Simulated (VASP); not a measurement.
A run of VASP 6.6.1 is set up as follows.

Contents of INCAR:

```
PREC     = Accurate       # precision mode
ENCUT    = 520            # plane-wave cutoff, eV
EDIFF    = 1E-6           # SCF threshold, eV
ISMEAR   = 0              # smearing method
SIGMA    = 0.05           # smearing width, eV
LREAL    = F              # projectors in reciprocal space
LASPH    = T              # aspherical terms in the spheres
NELM     = 100            # most SCF steps
ALGO     = Normal         # electronic algorithm
ISIF     = 2              # what is computed and relaxed
LWAVE    = F              # write WAVECAR
LCHARG   = T              # write CHGCAR
GGA      = PE             # functional
LELF     = T              # ELF
LVHAR    = T            
NBANDS   = 26             # bands
```

KPOINTS

```
regular mesh
0
Gamma
  12 12 4
```

The input POSCAR:

```
C
1.0
    2.5180642186      0.0000000000      0.0000000000
   -1.2590321093      2.1807075817      0.0000000000
    0.0000000000      0.0000000000      8.3046919353
C
8
Direct
   -0.0198521754     -0.0212774974      0.0929732494
    0.0198521754      0.0212774974      0.5929732494
    0.0198521754      0.0212774974      0.4070267506
   -0.0198521754     -0.0212774974      0.9070267506
    0.3170769863      0.6492431665      0.1555299995
    0.6829230137      0.3507568335      0.6555299995
    0.3495896803      0.6840901669      0.3444700005
    0.6504103197      0.3159098331      0.8444700005
```

Potentials or basis: VASP PAW PBE potentials, release 64 (C).

Command:

```sh
$ cat potpaw_PBE.64/C/POTCAR > POTCAR
$ mpirun -np 1 vasp_std > vasp.out
```

Q: Predict the pressure.

A: 0.7 GPa.

Q: What does it give for the largest force?

A: 0.353 eV/Å.

Q: What does it give for the band gap on the k mesh?

A: 4.53 eV (least direct gap 5.30 eV).

Forces in eV/Å, atoms in the order of the input:
```
C    0.164  0.309 -0.001
C   -0.164 -0.309 -0.001
C   -0.150 -0.319  0.001
C    0.150  0.319  0.001
C    0.117  0.258  0.010
C   -0.117 -0.258  0.010
C   -0.135 -0.245 -0.010
C    0.135  0.245 -0.010
```

Caveat: the cell differs from its parent crystal (atoms displaced along several vibrational modes). A k mesh can miss the band edges.

Cost: the PBE single point behind this (8 atoms in its input) took 88 s (wall time) on one MPI rank of Intel Xeon 6975P-C (Granite Rapids). The host was shared with other jobs.
